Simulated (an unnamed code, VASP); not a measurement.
Two plane-wave programs on SnO2

The input POSCAR:

```
SnO2
1.0
    4.7602164759      0.0000000000      0.0000000000
    0.0000000000      4.7602164759      0.0000000000
    0.0000000000      0.0000000000      3.2005650981
Sn O
2 4
Direct
    0.0002613680      0.0002613680      0.0000000000
    0.4951636154      0.4951636154      0.5000000000
    0.3072692066      0.3072692066      0.0000000000
    0.2097037360      0.8214907328      0.5000000000
    0.6954822098      0.6954822098      0.0000000000
    0.8214907328      0.2097037360      0.5000000000
```

INCAR.step1

```
SYSTEM = SnO2
PREC = Accurate
ENCUT = 660
ISMEAR = 0
SIGMA = 0.05
LREAL = .False.
LASPH = .True.
NELM = 120
NBANDS = 35
GGA = PE
ALGO = Normal
EDIFF = 1E-5
LWAVE = .True.
LCHARG = .False.
GGA_COMPAT = .False.
```

Contents of INCAR.step2:

```
SYSTEM = SnO2
PREC = Accurate
ENCUT = 660
EDIFF = 1E-6
ISMEAR = 0
SIGMA = 0.05
LREAL = .False.
LASPH = .True.
NELM = 120
ALGO = Normal
ISIF = 2
LWAVE = .False.
LCHARG = .False.
METAGGA = R2SCAN
LMIXTAU = .True.
NBANDS = 35
ISTART = 1
GGA_COMPAT = .False.
```

The input KPOINTS:

```
regular mesh
0
Gamma
  6 6 8
  0 0 0
```

Input for the unnamed code:

```yaml
crystal:
  lattice:
    - [4.7602164759, 0.0, 0.0]
    - [0.0, 4.7602164759, 0.0]
    - [0.0, 0.0, 3.2005650981]
  atoms:
    - { symbol: Sn, position: [0.000261368, 0.000261368, 0.0] }
    - { symbol: Sn, position: [0.4951636154, 0.4951636154, 0.5] }
    - { symbol: O, position: [0.3072692066, 0.3072692066, 0.0] }
    - { symbol: O, position: [0.209703736, 0.8214907328, 0.5] }
    - { symbol: O, position: [0.6954822098, 0.6954822098, 0.0] }
    - { symbol: O, position: [0.8214907328, 0.209703736, 0.5] }
basis:
  ecutwfc: 500
kpoints:
  mp_grid: { grid: [6, 6, 8] }
hamiltonian:
  xc: r2scan
scf:
  occupations: { method: gaussian, width: 0.05 }
output:
  forces: true
  stress: true
  eigenvalues: true
```

Change from the starting cell: mode 6 (241.3 1/cm) frozen in, largest displacement +0.105 Å.

Alike in both runs: task single point; functional r2SCAN; k mesh 6 × 6 × 8; occupations gaussian, width 0.05 eV; no spin polarisation.

```csv
,VASP,unnamed code
version,VASP 6.6.1,unnamed code
potentials or method,"VASP PAW PBE potentials, release 64 (Sn_d, O)","scalar-relativistic, plane waves, PAW"
plane-wave cutoff (eV),660,500
valence electrons in the cell,52,52
```

```tsv
	VASP	unnamed code	unnamed code less VASP
gap on the k mesh at the Fermi level (eV)	1.79	1.76	-0.028
least direct gap on the mesh (eV)	1.79	1.76	-0.028
pressure (GPa)	0.8	-0.1	-0.87
traceless stress, the component that is largest in VASP (GPa)	0.67	0.31	-0.357
rms of the force components (eV/Å)	0.235	0.231	-0.0035
```

VASP's potentials were made for PBE, not for r2SCAN. Atom by atom the forces differ by 0.014 eV/Å (rms over components).

How long it took:

- unnamed code: 12 s of wall time on 2 threads of an Intel Xeon at 2.7 GHz, started by `dft run input.yaml --threads 2 --pin off --max-ram 5120MiB --backend cpu --events-out ev --progress --plain --runs-dir out`.

Each time is that of a single run on a host shared with other jobs, which can slow it. A run may also have computed things that aren't shown. The unnamed code was a development build. These times show the scale of the cost.
